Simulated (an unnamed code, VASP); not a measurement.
**One calculation of SbPb, two programs**

File POSCAR:

```
SbPb
1.0
    3.8838970000      0.0000000000      0.0000000000
    0.0000000000      3.8838970000      0.0000000000
    0.0000000000      0.0000000000      3.8838970000
Pb Sb
1 1
Direct
    0.0000000000      0.0000000000      0.0000000000
    0.5000000000      0.5000000000      0.5000000000
```

The input INCAR.step1:

```
  PREC = Accurate
  ENCUT = 550
  ISMEAR = -1
  SIGMA = 0.1
  LREAL = F
  LASPH = T
  NELM = 120
  NBANDS = 16
  GGA = PE
  ALGO = Normal
  EDIFF = 1E-5
  LWAVE = T
  LCHARG = F
  GGA_COMPAT = F
```

The input INCAR.step2:

```
  PREC = Accurate
  ENCUT = 550
  EDIFF = 1E-6
  ISMEAR = -1
  SIGMA = 0.1
  LREAL = F
  LASPH = T
  NELM = 120
  ALGO = Normal
  ISIF = 2
  LWAVE = F
  LCHARG = F
  METAGGA = R2SCAN
  LMIXTAU = T
  NBANDS = 16
  ISTART = 1
  GGA_COMPAT = F
```

Contents of KPOINTS:

```
regular mesh
0
Gamma
  9 9 9
```

Input for the unnamed code:

```yaml
crystal:
  lattice:
    - [3.883897, 0.0, 0.0]
    - [0.0, 3.883897, 0.0]
    - [0.0, 0.0, 3.883897]
  atoms:
    - { symbol: Pb, position: [0.0, 0.0, 0.0] }
    - { symbol: Sb, position: [0.5, 0.5, 0.5] }
  symmetry: { tolerance: 0.0003 }
kpoints:
  mp_grid: { grid: [9, 9, 9], shift: [0, 0, 0] }
  band_path:
    path:
      - [0.0, 0.0, 0.0]
      - [0.0, 0.5, 0.0]
      - [0.5, 0.5, 0.0]
      - [0.0, 0.0, 0.0]
      - [0.5, 0.5, 0.5]
      - [0.0, 0.5, 0.0]
      - [0.5, 0.5, 0.5]
      - [0.5, 0.5, 0.0]
    npoints: 8
magnetization:
  spin_polarized: false
scf:
  occupations: { method: fermi_dirac }
  lower_state_search: "off"
  max_iter: 200
hamiltonian:
  pseudopotentials: { kind: paw }
  xc: r2scan
basis:
  ecutwfc: 500
  fft_grid_basis: typed
output:
  forces: true
  stress: true
  eigenvalues: true
  bader: true
  populations: true
  elf: true
  write_potential: true
  volumetric_format: npy
  dos:
    e_range: [-12, 8]
    de: 0.05
    projected: { site_lists: { Pb: [Pb], Sb: [Sb] } }
checkpoint:
  read: saved_state
```

Alike in both runs: task single point; functional r2SCAN; k mesh 9 × 9 × 9; no spin polarisation.

|  | VASP | unnamed code |
| --- | --- | --- |
| version | VASP 6.6.1 | unnamed code |
| potentials or method | VASP PAW PBE potentials, release 64 (Pb_d, Sb) | PAW plane waves |
| plane-wave cutoff (eV) | 550 | 500 |
| occupations | fermi-dirac, width 0.1 eV | fermi-dirac |
| valence electrons in the cell | 19 | 29 |

```csv
,VASP,unnamed code,unnamed code less VASP
pressure (GPa),0.6,0.6,+0.01
```

VASP's potentials were made for PBE, not for r2SCAN. VASP's potentials hold 19 valence electrons a cell and the unnamed code's 29, so a difference there can come from the potentials and not from the codes.

Neither program's run includes spin-orbit coupling.
